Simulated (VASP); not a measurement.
Here is a VASP 6.6.1 calculation.

The input INCAR:

```
PREC = Accurate
ENCUT = 520
EDIFF = 1E-6
ISMEAR = 0
SIGMA = 0.1
LREAL = F
LASPH = T
NELM = 60
ALGO = Fast
ISIF = 2
LWAVE = F
LCHARG = T
GGA = PE
LELF = T
LVHAR = T
NBANDS = 24
```

Contents of KPOINTS:

```
Automatic mesh
0
Gamma
  12 12 12
```

The input POSCAR:

```
Al2Co
1.0
   -2.3339769859      2.3339769859      4.2596323476
    2.3339769859     -2.3339769859      4.2596323476
    2.3339769859      2.3339769859     -4.2596323476
Al Co
4 2
Direct
    0.2781375529      0.2781375529      0.0000000000
    0.0281375529      0.5281375529      0.5000000000
    0.4718624471      0.9718624471      0.5000000000
    0.7218624471      0.7218624471      0.0000000000
    0.0000000000      0.0000000000      0.0000000000
    0.7500000000      0.2500000000      0.5000000000
```

Potentials or basis: VASP PAW PBE potentials, release 64 (Al, Co).

Run with:

```sh
$ cat potpaw_PBE.64/Al/POTCAR potpaw_PBE.64/Co/POTCAR > POTCAR
$ mpirun -np 1 vasp_std > vasp.out
```

**Question.** Predict the pressure.

**Answer.** -0.1 GPa.

**Question.** What does it give for the band gap on the k mesh?

**Answer.** Zero (bands 15 and 16 overlap by 1.15 eV).

Forces on the atoms (eV/Å):
```
Al   0.000  0.000 -0.003
Al   0.000  0.000 -0.003
Al   0.000  0.000  0.003
Al   0.000  0.000  0.003
Co   0.000  0.000  0.000
Co   0.000  0.000  0.000
```

Caveat: the run has no spin polarisation. Spin polarisation is off, so any magnetic state and its effect on volume and gap are missing.

Timing: the PBE single point behind this (6 atoms in its input) took 3.5 min on one MPI rank of Intel Xeon 6975P-C (Granite Rapids). The host was shared with other jobs, which can slow a run.
